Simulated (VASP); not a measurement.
## Sb: single point with r2SCAN

Sb, a slab with vacuum:

```
Sb
1.0
     4.09729    0.00000    0.00000
    -2.04864    3.54836    0.00000
     0.00000    0.00000   23.22908
Sb
2
Cartesian
  0.0000 2.3656 12.4218
  0.0000 0.0000 10.8073
```

* Program: VASP 6.6.1
* Task: single point
* Functional: r2SCAN
* Potentials or basis: VASP PAW PBE potentials, release 64 (Sb)
* Cutoff: 440 eV
* k mesh: 9 × 9 × 1
* Occupations: gaussian, width 0.02 eV
* Spin: no spin polarisation

```json
{"Largest force": "0.102 eV/Å", "Band gap on the k mesh": "1.60 eV (least direct gap 2.01 eV)", "Ionisation potential of the upper face": "5.16 eV"}
```

Forces on the atoms (eV/Å):
```
Sb   0.000  0.000  0.102
Sb   0.000  0.000 -0.102
```

Levels at points of the mesh, in eV from the valence-band top:
| k point | band 3 | band 4 | band 5 | band 6 | band 7 | band 8 |
| --- | --- | --- | --- | --- | --- | --- |
| (0.00, 0.00, 0.00) | -0.49 | 0.00 | 0.00 | 2.01 | 3.06 | 3.06 |

Run time: 3.5 min on 1 thread of Intel Xeon 8481C, with other jobs on the host, peak memory 0.39 GiB.

Caveat: the PAW data sets were made with another functional, which shifts forces and pressure a little; spin-orbit coupling is left out, which moves the levels of the heavy elements.
